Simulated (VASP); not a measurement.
Runs of VASP 6.6.1 on MoW3. The structure is that of space group Fm-3m (No. 225), or close to it. The cells are those of the table. The cell was generated, and may not be a known phase.

| cell | k mesh | smearing | gap on the mesh (eV) | pressure (GPa) |
| --- | --- | --- | --- | --- |
| a = 4.494 Å, angles 60.0°, 4 atoms | 6 × 6 × 6 | gaussian 0.1 eV | none | (b) |
| a = 4.639 Å, angles 60.0°, 4 atoms | 10 × 10 × 10 | gaussian 0.1 eV | none | -22.6 |
| a = 4.493 Å, angles 60.0°, 4 atoms | 5 × 5 × 5 | gaussian 0.2 eV | none | 0.6 |
| a = 4.494 Å, angles 60.0°, 4 atoms | 5 × 5 × 5 | gaussian 0.2 eV | none | (a) |
| a = 4.539 Å, angles 60.0°, 4 atoms | 10 × 10 × 10 | gaussian 0.1 eV | none | -7.8 |

Alike in all rows: task single point; level PBE; potentials or basis VASP PAW PBE potentials, release 64 (Mo_sv, W_sv); no spin polarisation; cutoff (eV) 500.

Fill in the values left out.

(a) 0.4; (b) 0.9.

Caveats: spin-orbit coupling is left out, which moves the levels of the heavy elements; the cell stands under tension (at least some runs).

A k mesh can miss the band edges, and the runs leave out spin-orbit coupling on Mo, W.

A gap of «none» marks levels without a gap at the run's occupations.

Run times: 5 timed runs behind this (PBE single point; inputs of 4 atoms) took 21 s to 1.9 min of wall time each (median 78 s), on one MPI rank of Intel Xeon (Emerald Rapids) or Intel Xeon 8481C. Launch command: `mpirun -np 1 vasp_std > vasp.out`. The hosts were shared with other jobs, which can slow a run.
